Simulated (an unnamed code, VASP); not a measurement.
# One calculation of Zn3Bi2, two programs

INCAR

```
PREC = Accurate ; ENCUT = 600
EDIFF = 1E-7 ; ISMEAR = 0
SIGMA = 0.1 ; LREAL = False
LASPH = True ; NELM = 80
ALGO = Normal ; ISIF = 3
LWAVE = False ; LCHARG = False
GGA = PE ; IBRION = 2
NSW = 90 ; EDIFFG = -0.04
```

Contents of KPOINTS:

```
Automatic mesh
0
Gamma
  3 3 3
```

POSCAR

```
Zn3Bi2
1.0
    3.7145330700      2.1445866700      2.9592779500
   -3.7145330700      2.1445866700      2.9592779500
    0.0000000000     -4.2891733400      2.9592779500
Zn Bi
3 2
Direct
    0.0000000000      0.5000000000      0.0000000000
    0.0000000000      0.0000000000      0.5000000000
    0.5000000000      0.0000000000      0.0000000000
    0.8187567600      0.8187567600      0.8187567600
    0.1812432400      0.1812432400      0.1812432400
```

Input for the unnamed code:

```yaml
crystal:
  lattice:
    - [3.71453307, 2.14458667, 2.95927795]
    - [-3.71453307, 2.14458667, 2.95927795]
    - [0.0, -4.28917334, 2.95927795]
  atoms:
    - { symbol: Zn, position: [0.0, 0.5, 0.0] }
    - { symbol: Zn, position: [0.0, 0.0, 0.5] }
    - { symbol: Zn, position: [0.5, 0.0, 0.0] }
    - { symbol: Bi, position: [0.81875676, 0.81875676, 0.81875676] }
    - { symbol: Bi, position: [0.18124324, 0.18124324, 0.18124324] }
basis:
  ecutwfc: 420
kpoints:
  mp_grid: { grid: [3, 3, 3] }
hamiltonian:
  xc: pbe
scf:
  occupations: { method: gaussian, width: 0.1 }
  lower_state_search: "off"
output:
  forces: true
  stress: true
  eigenvalues: true
relax:
  adjacent_minimum: "off"
  f_tol: 0.04
  max_steps: 70
  cell: { stress_tol: 0.4 }
```

Change from the starting cell: species swapped into the Br2Cl3 type (R-3m, No. 166).

Alike in both runs: task relaxation of cell and atoms; functional PBE; k mesh 3 × 3 × 3; occupations gaussian, width 0.1 eV; no spin polarisation.

|  | VASP | unnamed code |
| --- | --- | --- |
| version | VASP 6.6.1 | unnamed code |
| potentials or method | VASP PAW PBE potentials, release 64 (Zn, Bi_d), cutoff 600 eV | scalar-relativistic, plane waves, PAW |
| valence electrons in the cell | 66 | 66 |

```tsv
	VASP	unnamed code	unnamed code less VASP
gap on the k mesh at the Fermi level, each at its own relaxed structure (eV)	0.16	0.81	+0.654
relaxed volume (Å³/atom)	32.62	33.31	+0.696
relaxed cell length with the largest relative difference (Å)	5.808	5.547	-0.2607
```

Spin-orbit coupling is off throughout. Noted on VASP's run: the volume moved by over 15 %.

Wall times: PBE cell relaxation in the unnamed code, 40 s on one thread of AMD EPYC 7R13 (Zen 3). The times give a sense of scale, and aren't a controlled comparison. The hosts were shared with other jobs. The unnamed code was a development build.
